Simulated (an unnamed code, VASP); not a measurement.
## NaW: VASP beside the unnamed code

INCAR

```
SYSTEM = NaW
  ALGO = Fast
  EDIFF = 1E-7
  EDIFFG = -0.01
  ENCUT = 600
  GGA = PE
  IBRION = 2
  ISIF = 3
  ISMEAR = 0
  LASPH = .True.
  LCHARG = .False.
  LREAL = .False.
  LWAVE = .False.
  NELM = 60
  NSW = 100
  PREC = Accurate
  SIGMA = 0.1
```

The input KPOINTS:

```
k-points
0
Gamma
  22 22 10
  0 0 0
```

POSCAR

```
NaW
1.0
    2.5977136386      0.0000000000      0.0000000000
    0.0000000000      2.5977136386      0.0000000000
    0.0000000000      0.0000000000      5.9713697179
Na W
1 1
Direct
    0.5000000000      0.5000000000      0.0000000000
    0.5000000000      0.5000000000      0.5000000000
```

Input for the unnamed code:

```yaml
crystal:
  lattice:
    - [2.5977136386, 0.0, 0.0]
    - [0.0, 2.5977136386, 0.0]
    - [0.0, 0.0, 5.9713697179]
  atoms:
    - { symbol: Na, position: [0.5, 0.5, 0.0] }
    - { symbol: W, position: [0.5, 0.5, 0.5] }
basis:
  ecutwfc: 420
kpoints:
  mp_grid: { grid: [22, 22, 10] }
hamiltonian:
  xc: pbe
scf:
  occupations: { method: gaussian, width: 0.1 }
output:
  forces: true
  stress: true
  eigenvalues: true
relax:
  adjacent_minimum: "off"
  f_tol: 0.01
  max_steps: 80
  cell: { stress_tol: 0.05 }
```

Alike in both runs: task relaxation of cell and atoms; functional PBE; k mesh 22 × 22 × 10; occupations gaussian, width 0.1 eV; no spin polarisation.

|  | VASP | unnamed code |
| --- | --- | --- |
| version | VASP 6.6.1 | unnamed code |
| potentials or method | VASP PAW PBE potentials, release 64 (Na_pv, W_sv) | scalar-relativistic, plane waves, PAW |
| plane-wave cutoff (eV) | 600 | 420 |
| valence electrons in the cell | 21 | 23 |

|  | VASP | unnamed code | unnamed code less VASP |
| --- | --- | --- | --- |
| gap on the k mesh at the Fermi level, each at its own relaxed structure (eV) | none | none | - |
| relaxed volume (Å³/atom) | 20.38 | 20.34 | -0.045 |
| relaxed length of the cell vector where the two differ most in proportion (Å) | 2.613 | 2.611 | -0.0027 |

A gap of «none» marks a metal or a gap that the smearing closes. VASP's potentials hold 21 valence electrons a cell and the unnamed code's 23, so a difference there can come from the potentials and not from the codes.

Spin-orbit coupling is off throughout.

Run times:

- unnamed code: 60 s of wall time on 1 thread of an Arm Neoverse V2, started by `dft run input.yaml --threads 1 --pin off --max-ram 2560MiB --backend cpu --events-out ev --progress --plain --runs-dir out`.

Each run was timed once on a host shared with other jobs, which can slow it. The unnamed code's time covers its whole relaxation, of 5 steps. The unnamed code was a development build.
